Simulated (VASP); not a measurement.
Write the native input for VASP 6.6.1 that does the following.

| Property | Result |
| --- | --- |
| Task | single point |
| Functional | PBE |
| Potentials or basis | VASP PAW PBE potentials, release 64 (La, Ta_pv, O) |
| Cutoff | 600 eV |
| k mesh | 6 × 6 × 2 |
| Occupations | gaussian, width 0.1 eV |
| Spin | no spin polarisation |
| Dipole correction | no |
| Further INCAR settings | ALGO = Normal; EDIFF = 1e-06; NBANDS = 30 |

The structure of La2TaO2 lies in POSCAR:

```
La2TaO2
1.0
    3.6689314600      0.0000000000      0.0000000000
   -1.8344657300      3.1773878500      0.0000000000
    0.0000000000      0.0000000000      8.7418344100
La Ta O
2 1 2
Direct
    0.0000000000      0.0000000000      0.2101468400
    0.0000000000      0.0000000000      0.7898531600
    0.0000000000      0.0000000000      0.5000000000
    0.3333333300      0.6666666700      0.0000000000
    0.6666666700      0.3333333300      0.0000000000
```

The cell was generated, and may not be a known phase.

One way to write it, as run:

INCAR

```
ALGO     = Normal         # electronic algorithm
EDIFF    = 1E-6           # SCF threshold, eV
ENCUT    = 600            # plane-wave cutoff, eV
GGA      = PE             # functional
GGA_COMPAT= F            
ISIF     = 2              # what is computed and relaxed
ISMEAR   = 0              # smearing method
LASPH    = T              # aspherical terms in the spheres
LCHARG   = F              # write CHGCAR
LMAXMIX  = 6              # l up to which the mixer works
LREAL    = F              # projectors in reciprocal space
LWAVE    = F              # write WAVECAR
NBANDS   = 30             # bands
NELM     = 200            # most SCF steps
PREC     = Accurate       # precision mode
SIGMA    = 0.1            # smearing width, eV
```

KPOINTS

```
k-points
0
Gamma
  6 6 2
```

Potentials or basis: VASP PAW PBE potentials, release 64 (La, Ta_pv, O).

Run with:

```sh
$ cat potpaw_PBE.64/La/POTCAR potpaw_PBE.64/Ta_pv/POTCAR potpaw_PBE.64/O/POTCAR > POTCAR
$ mpirun -np 1 vasp_std > vasp.out
```

Results of the run:

```yaml
Pressure: -0.6 GPa
Largest_force: 5.002 eV/Å
Band_gap_on_the_k_mesh: zero (an odd number of electrons rules out a gap without spin polarisation)
```

Caveat: spin-orbit coupling is left out, which moves the levels of the heavy elements; forces of over 1 eV/Å act on the atoms, so gaps and moduli don't describe the material at rest.

Wall time 2.7 min on 1 thread of Intel(R) Xeon(R) Processor (Emerald Rapids) (shared host), peak memory 0.28 GiB.
